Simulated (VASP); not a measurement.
# Si4N (I4_1/a) in VASP: single point with PBE

Aim: the single point of Si4N with PBE.

All numbers are computed with VASP 6.6.1; they aren't measurements. Logs are shortened: lines on timing, memory, paths and dates and some standing lists are left out, and cuts for length are marked.

**1. The cell of the first run**

Symmetry: I4_1/a, No. 88, tetragonal system. Conventional cell: a = 7.756 Å, b = 7.756 Å, c = 5.124 Å, α = 90.00°, β = 90.00°, γ = 90.00°. Within 2.5 Å of Si (site symmetry 1) lie 1 N at 1.91 Å and 3 Si at 2.32 to 2.39 Å. N (site symmetry -4) has 4 Si at 1.91 Å within 2.5 Å.

**2. Single point, PBE**

Contents of INCAR:

```
SYSTEM = Si4N
ALGO = Normal
EDIFF = 1E-6
ENCUT = 600
GGA = PE
GGA_COMPAT = .FALSE.
ISIF = 2
ISMEAR = 0
LASPH = .TRUE.
LCHARG = .FALSE.
LREAL = .FALSE.
LWAVE = .FALSE.
NBANDS = 32
NELM = 120
PREC = Accurate
SIGMA = 0.1
```

Contents of KPOINTS:

```
k-points
0
G
  4 4 4
  0 0 0
```

Contents of POSCAR:

```
Si4N
1.0
   -3.8779366716      3.8779366716      2.5620216305
    3.8779366716     -3.8779366716      2.5620216305
    3.8779366716      3.8779366716     -2.5620216305
Si N
8 2
Direct
    0.9840288520      0.7110663960      0.1031149016
    0.6309139504      0.2340288520      0.7729624560
    0.6079514944      0.8809139504      0.8968850984
    0.1420485056      0.3690860496      0.6031149016
    0.1190860496      0.0159711480      0.7270375440
    0.2889336040      0.3920485056      0.2729624560
    0.4610663960      0.8579514944      0.2270375440
    0.7659711480      0.5389336040      0.3968850984
    0.0000000000      0.0000000000      0.0000000000
    0.7500000000      0.2500000000      0.5000000000
```

Potentials or basis: VASP PAW PBE potentials, release 64 (Si, N).

On the command line:

```bash
$ cat potpaw_PBE.64/Si/POTCAR potpaw_PBE.64/N/POTCAR > POTCAR
$ mpirun -np 1 vasp_std > vasp.out
```

OUTCAR:

```text
SYSTEM = Si4N
   EDIFF = 1E-6
   ENCUT = 600
   GGA = PE
   ISIF = 2
   ISMEAR = 0
   LASPH = .TRUE.
   LREAL = .FALSE.
   NELM = 120
   PREC = Accurate

 ion  position               nearest neighbor table
   1  0.984  0.711  0.103-   9 1.91   7 2.32   2 2.32   8 2.39   5 3.08   6 3.08
   2  0.631  0.234  0.773-  10 1.91   3 2.32   1 2.32   5 2.39   4 3.08   8 3.08
   3  0.608  0.881  0.897-   9 1.91   7 2.32   2 2.32   4 2.39   6 3.08   5 3.08
   4  0.142  0.369  0.603-  10 1.91   6 2.32   5 2.32   3 2.39   2 3.08   7 3.08
   5  0.119  0.016  0.727-   9 1.91   8 2.32   4 2.32   2 2.39   1 3.08   3 3.08
   6  0.289  0.392  0.273-   9 1.91   8 2.32   4 2.32   7 2.39   1 3.08   3 3.08
   7  0.461  0.858  0.227-  10 1.91   3 2.32   1 2.32   6 2.39   4 3.08   8 3.08
   8  0.766  0.539  0.397-  10 1.91   6 2.32   5 2.32   1 2.39   2 3.08   7 3.08
   9  0.000  0.000  0.000-   1 1.91   5 1.91   3 1.91   6 1.91
  10  0.750  0.250  0.500-   2 1.91   8 1.91   7 1.91   4 1.91

  LATTYP: Found a body centered tetragonal cell.
 ALAT       =     7.7558733432
 C/A-ratio  =     0.6606661860

  Lattice vectors:

 A1 = (  -3.8779366716,   3.8779366716,   2.5620216305)
 A2 = (   3.8779366716,  -3.8779366716,   2.5620216305)
 A3 = (   3.8779366716,   3.8779366716,  -2.5620216305)

Analysis of symmetry for initial positions (statically):
=====================================================================
 Subroutine PRICEL returns:
 Original cell was already a primitive cell.

 Routine SETGRP: Setting up the symmetry group for a
 body centered tetragonal supercell.

 Subroutine GETGRP returns: Found  8 space group operations
 (whereof  4 operations were pure point group operations)
 out of a pool of 16 trial point group operations.

The static configuration has the point symmetry S_4 .
 The point group associated with its full space group is C_4h.

Analysis of symmetry for dynamics (positions and initial velocities):
=====================================================================
 Subroutine PRICEL returns:
 Original cell was already a primitive cell.

 Routine SETGRP: Setting up the symmetry group for a
 body centered tetragonal supercell.

 Subroutine GETGRP returns: Found  8 space group operations
 (whereof  4 operations were pure point group operations)
 out of a pool of 16 trial point group operations.

The dynamic configuration has the point symmetry S_4 .
 The point group associated with its full space group is C_4h.

 Subroutine INISYM returns: Found  8 space group operations
 (whereof  4 operations are pure point group operations),
[... 110 lines left out ...]
   TEBEG  =    0.0;   TEEND  =   0.0 temperature during run
   PSTRESS=    0.0 pullay stress
   NELECT =      42.0000    total number of electrons
   NUPDOWN=      -1.0000    fix difference up-down
   EMIN   =  10.00;   EMAX   =-10.00  energy-range for DOS
   EFERMI =   0.00;   METHOD = LEGACY
   ISMEAR =     0;   SIGMA  =   0.10  broadening in eV -4-tet -1-fermi 0-gaus
   EFERMI_NEDOS =   21; number of points for ismear=-14 and -15
   IALGO  =     38    algorithm
   IMIX   =      4    mixing-type and parameters
     AMIX     =   0.40;   BMIX     =  1.00
     AMIX_MAG =   1.60;   BMIX_MAG =  1.00
  volume/ion in A,a.u.               =      15.41       104.00
  Fermi-wavevector in a.u.,A,eV,Ry     =   1.061394  2.005743 15.327734  1.126557
  Thomas-Fermi vector in A             =   2.196808
   LORBIT       =      0    0 simple, 1 ext, 2 COOP (PROOUT), +10 PAW based schemes
   GGA     = PE    functional components
   LHFCALC =     F    Hartree Fock is set to
   AEXX    =    0.0000 exact exchange contribution
   IVDW    =     0    specifies the selected vdW correction
   LEPSILON=     F    determine dielectric tensor
   LRPA    =     F    only Hartree local field effects (RPA)
 non-spin polarized calculation
 Gauss-broadening in eV      SIGMA  =   0.10
  energy-cutoff  :      600.00
  volume of cell :      154.11
 maximum number of plane-waves:      5178
   NGX = 25   NGY = 25   NGZ = 25

 number of electron      42.0000000 magnetization

 Free energy of the ion-electron system (eV)
  ---------------------------------------------------
  ext. energy  EPLUGINS =         0.00000000
  ---------------------------------------------------
  free energy    TOTEN  =       -59.79522295 eV

  energy without entropy =      -59.77100612  energy(sigma->0) =      -59.78311454

 E-fermi :   8.0017     XC(G=0): -10.2657

 val. band max:        7.9861369769   @ k =  -0.2500   0.2500   0.0000
 cond. band min:       8.0019002510   @ k =   0.5000   0.5000   0.5000
 fundamental gap:      0.0157632741
 Fermi energy:         8.0016884425

 k-point     1 :       0.0000    0.0000    0.0000
  band No.  band energies     occupation
      1      -9.9259      2.00000
      2      -9.4298      2.00000
      3      -3.0931      2.00000
      4      -2.2329      2.00000
      5      -2.2329      2.00000
      6      -1.6239      2.00000
[... 479 lines left out ...]
     31      12.3264      0.00000
     32      12.3264      0.00000

------------------------ aborting loop because EDIFF is reached ----------------------------------------

  FORCE on cell =-STRESS in cart. coord.  units (eV):
  Direction    XX          YY          ZZ          XY          YZ          ZX
  --------------------------------------------------------------------------------------
  -------------------------------------------------------------------------------------
  Total       -0.9312307     -0.9312307      0.2112468     -0.0000002      0.0000000      0.0000000
  in kB       -9.6810765     -9.6810765      2.1961227     -0.0000018      0.0000000      0.0000000
  external PRESSURE =      -5.7220101 kB  Pullay stress =       0.0000000 kB

 VOLUME and BASIS-vectors are now :
 -----------------------------------------------------------------------------
  energy-cutoff  :      600.00
  volume of cell :      154.11
      direct lattice vectors                 reciprocal lattice vectors
    -3.877936672  3.877936672  2.562021630     0.000000000  0.128934545  0.195158384
     3.877936672 -3.877936672  2.562021630     0.128934545  0.000000000  0.195158384
     3.877936672  3.877936672 -2.562021630     0.128934545  0.128934545  0.000000000

 POSITION                                       TOTAL-FORCE (eV/Angst)
 -----------------------------------------------------------------------------------
     -0.65866      1.45840      4.07869         0.033225     -0.069601      0.008618
      1.45840      4.53659      0.23566        -0.069601     -0.033225      0.008618
      4.53659      2.41953      1.51667        -0.033225      0.069601      0.008618
      3.21928      1.45840     -0.23566         0.033225     -0.069601     -0.008618
      2.41953      3.21928     -1.51667         0.069601      0.033225     -0.008618
      1.45840      0.65866      1.04536        -0.069601     -0.033225     -0.008618
      2.41953     -0.65866      2.79768         0.069601      0.033225      0.008618
      0.65866      2.41953      2.32637        -0.033225      0.069601     -0.008618
      0.00000      0.00000      0.00000         0.000000      0.000000     -0.000000
      0.00000      3.87794      1.28101         0.000000     -0.000000     -0.000000
 -----------------------------------------------------------------------------------
    total drift:                                0.000000     -0.000000      0.000000

  FREE ENERGIE OF THE ION-ELECTRON SYSTEM (eV)
  ---------------------------------------------------
  free  energy   TOTEN  =       -59.7952229516 eV

  energy  without entropy=      -59.7710061238  energy(sigma->0) =      -59.78311454
```

It took 1.7 min on 1 thread of Intel Xeon 8481C, shared host; peak memory 0.34 GiB.

Results:

- Free energy: -59.7952 eV
- Pressure: -0.6 GPa
- Largest force: 0.078 eV/Å
- Band gap on the k mesh: zero (bands 21 and 22 overlap by 0.85 eV)

Forces in eV/Å, atoms in the order of the input:
```
Si   0.033 -0.070  0.009
Si  -0.070 -0.033  0.009
Si  -0.033  0.070  0.009
Si   0.033 -0.070 -0.009
Si   0.070  0.033 -0.009
Si  -0.070 -0.033 -0.009
Si   0.070  0.033  0.009
Si  -0.033  0.070 -0.009
N    0.000  0.000  0.000
N    0.000  0.000  0.000
```

Stress tensor (GPa, compression positive):
```
-0.97  0.00  0.00
 0.00 -0.97  0.00
 0.00  0.00  0.22
```

Caveat: the k points lie up to 0.37 Å⁻¹ apart, too coarse for converged energies and pressures of a metal.
